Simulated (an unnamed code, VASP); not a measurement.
# Two plane-wave programs on Al9C

```
CELL_PARAMETERS angstrom
2.83609 0.00000 0.00000
-1.41804 2.45613 0.00000
0.00000 0.00000 34.13783
ATOMIC_POSITIONS crystal
Al 0.33333 0.66667 0.11717
Al 0.00000 0.00000 0.18544
Al 0.66667 0.33333 0.25371
Al 0.00000 0.00000 0.32197
Al 0.33333 0.66667 0.38967
Al 0.00000 0.00000 0.45733
Al 0.66667 0.33333 0.52607
Al 0.00000 0.00000 0.59418
Al 0.33333 0.66667 0.66313
C 0.33333 0.00000 0.71220
```

Alike in both runs: task single point; functional PBEsol; k mesh 12 × 12 × 1; occupations gaussian, width 0.1 eV; no spin polarisation.

|  | VASP | unnamed code |
| --- | --- | --- |
| version | VASP 6.6.1 | unnamed code |
| potentials or method | VASP PAW PBE potentials, release 64 (Al, C) | scalar-relativistic, plane waves, PAW |
| plane-wave cutoff (eV) | 520 | 420 |
| valence electrons in the cell | 31 | 31 |

```tsv
	VASP	unnamed code	unnamed code less VASP
gap on the k mesh at the Fermi level (eV)	none	none	-
rms of the force components (eV/Å)	0.334	0.332	-0.0019
```

VASP's potentials were made for PBE, not for PBEsol, and the unnamed code warns of the same on its side. Atom by atom the forces differ by 0.002 eV/Å (rms over components). A gap of «none» marks a metal or a gap that the smearing closes.

Run times:

|  | VASP | unnamed code |
| --- | --- | --- |
| wall time | not given | 37 s |
| run on | 1 core | 1 thread |
| processor | virtual AMD Turin | Arm Neoverse V2 |
| launch command | `mpirun -np 1 vasp_std > vasp.out` | `dft run input.yaml --threads 1 --pin off --max-ram 3072MiB --backend cpu --events-out ev --progress --plain --runs-dir out` |

Each run was timed once on a shared host, so it is rough. A run may also have computed things that aren't shown. The unnamed code was a development build.
